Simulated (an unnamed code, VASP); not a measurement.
**One calculation of Hf, two programs**

Contents of INCAR:

```
ALGO = Normal
EDIFF = 1E-6
ENCUT = 500
GGA = RE
GGA_COMPAT = F
ISIF = 2
ISMEAR = -1
LASPH = T
LCHARG = T
LELF = T
LREAL = F
LVHAR = T
LWAVE = F
NBANDS = 17
NELM = 120
PREC = Accurate
SIGMA = 0.1
```

File KPOINTS:

```
k-points
0
Gamma
  12 12 11
```

The input POSCAR:

```
Hf
1.0
   -3.3770587618      3.8354759719      1.5005692883
    3.8354759719     -3.3770587618      1.5005692883
    2.1449037047      2.1449037047     -0.6609773283
Hf
2
Direct
    0.0201582992      0.9798417008      1.0000000000
    0.7298417008      0.2701582992      0.5000000000
```

Input for the unnamed code:

```yaml
crystal:
  lattice:
    - [-3.3770587618, 3.8354759719, 1.5005692883]
    - [3.8354759719, -3.3770587618, 1.5005692883]
    - [2.1449037047, 2.1449037047, -0.6609773283]
  atoms:
    - { symbol: Hf, position: [0.0201582992, 0.9798417008, 1.0] }
    - { symbol: Hf, position: [0.7298417008, 0.2701582992, 0.5] }
hamiltonian:
  xc: revpbe
  pseudopotentials:
    kind: paw
    paw:
      Hf: "pseudopotentials/Hf.paw"
basis:
  ecutwfc: 420
  fft_grid_basis: typed
kpoints:
  mp_grid: { grid: [12, 12, 11], shift: [0, 0, 0] }
magnetization:
  spin_polarized: false
scf:
  occupations: { method: fermi_dirac, width: 0.1 }
  lower_state_search: "off"
output:
  stress: true
```

Alike in both runs: task single point; functional revPBE; k mesh 12 × 12 × 11; occupations fermi-dirac, width 0.1 eV; no spin polarisation.

|  | VASP | unnamed code |
| --- | --- | --- |
| version | VASP 6.6.1 | unnamed code |
| potentials or method | VASP PAW PBE potentials, release 64 (Hf_pv) | plane waves (420 eV) with PAW, scalar-relativistic |
| plane-wave cutoff (eV) | 500 | 420 |
| valence electrons in the cell | 20 | 52 |

The unnamed code gave:

```
pressure (GPa)                                                : -0.1
traceless stress, the component that is largest in VASP (GPa) : 0.07
```

**Question.** Which values does VASP return?

**Answer.** Pressure (GPa): -0.5; traceless stress, the component that is largest in VASP (GPa): 0.06.

VASP's potentials were made for PBE, not for revPBE. With one functional, cell and mesh, what is left measures potentials, basis and numerics. VASP's potentials hold 20 valence electrons a cell and the unnamed code's 52, so a difference there can come from the potentials and not from the codes.

Neither program's run includes spin-orbit coupling.
